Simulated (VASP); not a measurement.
Input of a VASP 6.6.1 run:

INCAR

```
  PREC = Accurate
  ENCUT = 500
  EDIFF = 1E-6
  ISMEAR = 0
  SIGMA = 0.15
  LREAL = F
  LASPH = T
  NELM = 120
  ALGO = Normal
  ISIF = 2
  LWAVE = F
  LCHARG = F
  GGA = CA
  NBANDS = 12
  GGA_COMPAT = F
```

KPOINTS

```
Automatic mesh
0
Gamma
  20 20 20
```

POSCAR

```
Nb
1.0
   -1.6140315000      1.6140315000      1.7138685000
    1.6140315000     -1.6140315000      1.7138685000
    1.6140315000      1.6140315000     -1.7138685000
Nb
1
Direct
    0.0000000000      0.0000000000      0.0000000000
```

Potentials or basis: VASP PAW LDA potentials, release 64 (Nb_sv).

Command:

```bash
$ cat potpaw_LDA.64/Nb_sv/POTCAR > POTCAR
$ mpirun -np 1 vasp_std > vasp.out
```

**Question.** Predict the pressure.

**Answer.** -7.4 GPa.

**Question.** Predict the band gap on the k mesh.

**Answer.** Zero (an odd number of electrons rules out a gap without spin polarisation).

Stress tensor (GPa, compression positive):
```
 -4.88   0.00   0.00
  0.00  -4.88   0.00
  0.00   0.00 -12.36
```

Caveat: the cell differs from its parent crystal (strain -0.030 along x and y, +0.030 along z); the stress differs along the axes, from -12 to -5 GPa.

Time and hardware: the LDA single point behind this took 91 s on one MPI rank of Intel Xeon 8481C. The host was shared with other jobs, which can slow a run.
